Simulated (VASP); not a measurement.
# Ni3Sn4 in VASP: notebook, part 2 of 2

VASP 6.6.1. The steps go on from the part before.

## Step 4: Single point, PBEsol

File INCAR:

```
  PREC = Accurate
  ENCUT = 520
  EDIFF = 1E-6
  ISMEAR = -1
  SIGMA = 0.05
  LREAL = F
  LASPH = T
  NELM = 120
  ALGO = Normal
  ISIF = 2
  LWAVE = F
  LCHARG = T
  GGA = PS
  LELF = T
  LVHAR = T
  ISYM = 0
  NBANDS = 145
  GGA_COMPAT = F
```

File KPOINTS:

```
Automatic mesh
0
Gamma
  1 1 1
  0.25 0.25 0.25
```

File POSCAR:

```
Ni3Sn4
1.0
    7.0132400000      0.0802530000      0.0096480000
    0.0802530000      7.5548790000     -0.0822920000
    0.0096480000     -0.0822920000      7.3620710000
Ni Sn
9 12
Direct
    0.0889630092      0.5848725226      0.1380898139
    0.2971547764     -0.0103398736      0.7683501235
    0.1296328115      0.1023642395      0.4571873948
    0.2771485710      0.3302508914      0.2468833942
    0.9790073921      0.2310711592      0.1040675707
    0.6836659576      0.4105071919      0.6666797221
    0.0245724192      0.8954989246      0.0066595830
    0.9427698451      0.9151520881      0.6723788527
    0.2713871485      0.4105921790      0.5872243161
    0.0018941574      0.2228238140      0.7636339479
    0.8271489139      0.9666498089      0.3394075136
    0.0272037293      0.6111299022      0.7732907819
    0.7052485209      0.0651397723      0.9425996088
    0.3685661135      0.8566090982      0.0708893123
    0.9501220938      0.3816755729      0.4011315659
    0.4043125487      0.3345512522      0.9113100219
    0.7378518939      0.6365057727      0.0570155515
    0.4765562291      0.1505392617      0.4372475303
    0.5090295790      0.5503169624      0.3568416504
    0.1786855467      0.7585511943      0.4592006430
    0.5961824906      0.7759527438      0.6642386001
```

Potentials or basis: VASP PAW PBE potentials, release 64 (Ni, Sn_d).

Command:

```bash
> cat potpaw_PBE.64/Ni/POTCAR potpaw_PBE.64/Sn_d/POTCAR > POTCAR
> mpirun -np 1 vasp_std > vasp.out
```

OUTCAR:

```text
PREC = Accurate
   ENCUT = 520
   EDIFF = 1E-6
   ISMEAR = -1
   LREAL = F
   LASPH = T
   NELM = 120
   ISIF = 2
   GGA = PS
   ISYM = 0

 ion  position               nearest neighbor table
   1  0.089  0.585  0.138-   4 2.46  17 2.56   7 2.59  15 2.69  12 2.73  20 2.76   5 2.80  14 2.92
                            16 3.30  19 3.37
   2  0.297  0.990  0.768-  14 2.51   8 2.65  10 2.69   7 2.71  21 2.72   3 2.72  16 2.90  20 2.97
                            18 3.03  13 3.20
   3  0.130  0.102  0.457-  18 2.47  15 2.48  11 2.52   8 2.53  10 2.57   4 2.57  20 2.61   9 2.71
[... 355 lines left out ...]
  Total        3.9951998      7.8715505      2.7736688     -1.7392398     -3.2508828     -4.7391751
  in kB       16.4138129     32.3393478     11.3952951     -7.1454639    -13.3558733    -19.4703487
  external PRESSURE =      20.0494853 kB  Pullay stress =       0.0000000 kB

 VOLUME and BASIS-vectors are now :
 -----------------------------------------------------------------------------
  energy-cutoff  :      520.00
  volume of cell :      389.98
      direct lattice vectors                 reciprocal lattice vectors
     7.013240000  0.080253000  0.009648000     0.142605089 -0.001517067 -0.000203842
     0.080253000  7.554879000 -0.082292000    -0.001517067  0.132397051  0.001481900
     0.009648000 -0.082292000  7.362071000    -0.000203842  0.001481900  0.135848176

 POSITION                                       TOTAL-FORCE (eV/Angst)
 -----------------------------------------------------------------------------------
      0.67219      4.41442      0.96935         0.259005     -0.310176     -0.230189
      2.17085      7.43738      5.57807         0.068955      0.302101     -0.498590
      0.92177      0.74613      3.35867         0.240973     -0.238149     -0.010485
      1.97259      2.49693      1.79307        -0.404345      0.366886     -0.772299
      6.88556      1.81572      0.75658         0.389023     -0.753793      0.026253
      4.83409      3.10134      4.88096        -0.262243      0.180851      0.072381
[... 13 lines left out ...]
      1.31847      5.70731      3.31997         0.450894      0.289195     -0.547244
      4.24985      5.85541      4.83207         0.457804      0.283065      0.683174
 -----------------------------------------------------------------------------------
    total drift:                                0.000512      0.000591     -0.000592

  FREE ENERGIE OF THE ION-ELECTRON SYSTEM (eV)
  ---------------------------------------------------
  free  energy   TOTEN  =      -105.0729202380 eV

  energy  without entropy=     -105.0355626103  energy(sigma->0) =     -105.05424142
```

OSZICAR:

```text
N       E                     dE             d eps       ncg     rms          rms(c)
DAV:   1     0.352874523218E+04    0.35287E+04   -0.11154E+05   298   0.293E+03
DAV:   2     0.663292929361E+03   -0.28655E+04   -0.28231E+04   290   0.888E+02
DAV:   3    -0.333273722984E+02   -0.69662E+03   -0.67763E+03   290   0.325E+02
[... 16 lines left out ...]
DAV:  20    -0.105072925591E+03    0.11742E-03   -0.50126E-04   388   0.224E-01    0.636E-02
DAV:  21    -0.105072932559E+03   -0.69672E-05   -0.12456E-04   332   0.872E-02    0.566E-02
DAV:  22    -0.105072931522E+03    0.10367E-05   -0.45057E-05   260   0.744E-02    0.499E-02
DAV:  23    -0.105072921136E+03    0.10386E-04   -0.13069E-05   324   0.403E-02    0.196E-02
DAV:  24    -0.105072920238E+03    0.89775E-06   -0.62376E-06   292   0.181E-02
   1 F= -.10507292E+03 E0= -.10505424E+03  d E =-.373576E-01
```

It took 3.3 min on 1 thread of Intel Xeon (Emerald Rapids), shared host; peak memory 0.41 GiB.

What came out:

| Quantity | Value |
| --- | --- |
| Free energy | -105.0729 eV |
| Pressure | 2.0 GPa |
| Largest force | 1.342 eV/Å |

Forces in eV/Å, atoms in the order of the input:
```
Ni   0.259 -0.310 -0.230
Ni   0.069  0.302 -0.499
Ni   0.241 -0.238 -0.010
Ni  -0.404  0.367 -0.772
Ni   0.389 -0.754  0.026
Ni  -0.262  0.181  0.072
Ni  -0.545  0.019 -0.096
Ni  -0.715 -0.168 -0.127
Ni   0.093 -0.264  0.464
Sn   0.906  0.310  0.017
Sn  -0.035  0.279 -0.407
Sn   0.133 -0.031  0.896
Sn  -0.530 -0.253 -0.114
Sn  -0.333 -0.093  0.138
Sn  -1.042  0.795 -0.287
Sn  -0.657  0.024 -0.130
Sn   0.311  0.105 -0.274
Sn   0.778 -0.323  0.897
Sn   0.434 -0.521  0.301
Sn   0.451  0.289 -0.547
Sn   0.458  0.283  0.683
```

Caveat: the k points lie up to 0.90 Å⁻¹ apart, too coarse for converged energies, forces and pressures; the atoms stand as in a frame of molecular dynamics; the PAW data sets were made with another functional, which shifts forces and pressure a little; spin-orbit coupling is left out, which moves the levels of the heavy elements. Spin polarisation is off, so any magnetic state and its effect on volume and gap are missing.

## Step 5: Single point, PBEsol

Edit INCAR of step 4 so:

```diff
@@ -11,6 +11,4 @@
   LWAVE = F
-  LCHARG = T
+  LCHARG = F
   GGA = PS
-  LELF = T
-  LVHAR = T
   ISYM = 0
```

KPOINTS is that of step 4.

File POSCAR:

```
Ni3Sn4
1.0
    7.0132400000      0.0802530000      0.0096480000
    0.0802530000      7.5548790000     -0.0822920000
    0.0096480000     -0.0822920000      7.3620710000
Ni Sn
9 12
Direct
    0.1025254955      0.5754032591      0.1278250263
    0.3036076781     -0.0105510132      0.7632916783
    0.1322154663      0.1028010834      0.4419680402
    0.2775120914      0.3343158481      0.2458800089
    0.9857569320      0.2235113675      0.1028810527
    0.6896182715      0.4158954219      0.6640441839
    0.0176355361      0.8984635271     -0.0018283968
    0.9412851275      0.9184279110      0.6710092514
    0.2822426452      0.4216691655      0.5973647798
   -0.0039142590      0.2203389858      0.7682186032
    0.8326126379      0.9680488471      0.3371599688
    0.0381917496      0.6131988060      0.7723932413
    0.7030166459      0.0674896164      0.9316225218
    0.3570321151      0.8612473285      0.0749800049
    0.9456913244      0.3788311805      0.4034450015
    0.4002611592      0.3379979273      0.9116998200
    0.7489150640      0.6332023855      0.0585121983
    0.4723913694      0.1450823720      0.4472073805
    0.5035655853      0.5467608592      0.3594004518
    0.1751646168      0.7562992706      0.4581485823
    0.5959897499      0.7771811098      0.6602125514
```

Command:

```bash
> cat potpaw_PBE.64/Ni/POTCAR potpaw_PBE.64/Sn_d/POTCAR > POTCAR
> mpirun -np 1 vasp_std > vasp.out
```

Wall time 3.5 min (1 thread of Intel Xeon (Emerald Rapids), shared host); peak memory 0.4 GiB.

The run converged. Its results:

```yaml
Free_energy: -105.0473 eV
Pressure: 2.3 GPa
Largest_force: 2.076 eV/Å
```

Forces on the atoms (eV/Å):
```
Ni   0.080 -0.032 -0.125
Ni  -0.059  0.395 -0.405
Ni  -0.030 -0.267  0.495
Ni  -0.326 -0.261 -0.424
Ni   0.312 -0.577  0.491
Ni  -0.402  0.114  0.214
Ni  -0.449 -0.095  0.074
Ni  -0.530 -0.428 -0.423
Ni  -0.284 -0.796  0.007
Sn   1.702  0.855 -0.826
Sn  -0.627  0.271 -0.633
Sn  -0.222  0.026  1.129
Sn  -1.202 -0.579  0.428
Sn   0.137 -0.179  0.095
Sn  -0.677  0.796 -0.487
Sn  -0.519  0.059  0.043
Sn  -0.092  0.204 -0.169
Sn   1.048  0.077  0.570
Sn   1.078 -0.142 -0.142
Sn   0.551  0.443 -0.716
Sn   0.511  0.115  0.804
```

Stress tensor (GPa, compression positive):
```
 2.08 -0.10 -1.92
-0.10  3.67 -1.35
-1.92 -1.35  1.13
```

Levels at points of the mesh, in eV from the Fermi level:
| k point | band 127 | band 128 | band 129 | band 130 | band 131 | band 132 |
| --- | --- | --- | --- | --- | --- | --- |
| (0.25, 0.25, 0.25) | -0.51 | -0.36 | -0.15 | 0.15 | 0.29 | 0.42 |

Caveat: the k points lie up to 0.90 Å⁻¹ apart, too coarse for converged energies, forces and pressures; the atoms stand as in a frame of molecular dynamics; the PAW data sets were made with another functional, which shifts forces and pressure a little; spin-orbit coupling is left out, which moves the levels of the heavy elements. Spin polarisation is off, so any magnetic state and its effect on volume and gap are missing.

## Step 6: The runs side by side

```tsv
cell	smearing	pressure (GPa)	largest force (eV/Å)
as given, atomic positions A	fermi-dirac 0.0681 eV	2.9	1.83
as given, atomic positions B	fermi-dirac 0.05 eV	2.3	1.54
as given, atomic positions C	fermi-dirac 0.05 eV	2.0	1.34
as given, atomic positions D	fermi-dirac 0.05 eV	2.3	2.08
```

Alike in all rows: task single point; level PBEsol; potentials or basis VASP PAW PBE potentials, release 64 (Ni, Sn_d); no spin polarisation; k mesh 1 × 1 × 1, shifted; cutoff (eV) 520.

Caveats: all runs use coarse meshes; the atoms stand as in a frame of molecular dynamics; the PAW data sets were made with another functional, which shifts forces and pressure a little; spin-orbit coupling is left out, which moves the levels of the heavy elements.

Absolute energies hang on the potentials; compare differences alone.
